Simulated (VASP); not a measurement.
Runs of VASP 6.6.1 on Pt. The structure is that of space group Im-3m (No. 229), or close to it. The cells are those of the table. This isn't the form of Pt at room conditions, which is fcc.

```tsv
level	cell	k mesh	cutoff (eV)	gap on the mesh (eV)	pressure (GPa)
r2SCAN	a = 2.746 Å, angles 109.5°, 1 atom	18 × 18 × 18	550	none	-6.8
PBE	a = 2.746 Å, angles 109.5°, 1 atom	8 × 8 × 8	500	none	(a)
PBE	a = 2.782 Å, angles 109.5°, 1 atom	8 × 8 × 8	500	none	-8.8
r2SCAN	a = 2.719 Å, angles 109.5°, 1 atom	18 × 18 × 18	550	none	0.6
```

Alike in all rows: task single point; potentials or basis VASP PAW PBE potentials, release 64 (Pt); no spin polarisation; smearing gaussian 0.05 eV.

Question: Estimate the missing entries.

Answer: (a) -0.6.

Caveats: spin-orbit coupling is left out, which moves the levels of the heavy elements; the cell stands under tension (at least some runs); the PAW data sets were made with another functional, which shifts forces and pressure a little (at least some runs).

A k mesh can miss the band edges, and the runs leave out spin-orbit coupling on Pt.

A gap of «none» marks levels without a gap at the run's occupations.

Wall-clock times: PBE single point (2 runs), 3.1 to 5.4 s each; r2SCAN single point (2 runs), 79 s to 1.7 min each. They ran on one MPI rank of Intel Xeon 8481C. Launch command: `mpirun -np 1 vasp_std > vasp.out`. The times give a sense of scale, and aren't a controlled comparison. The hosts were shared, so the times are rough.
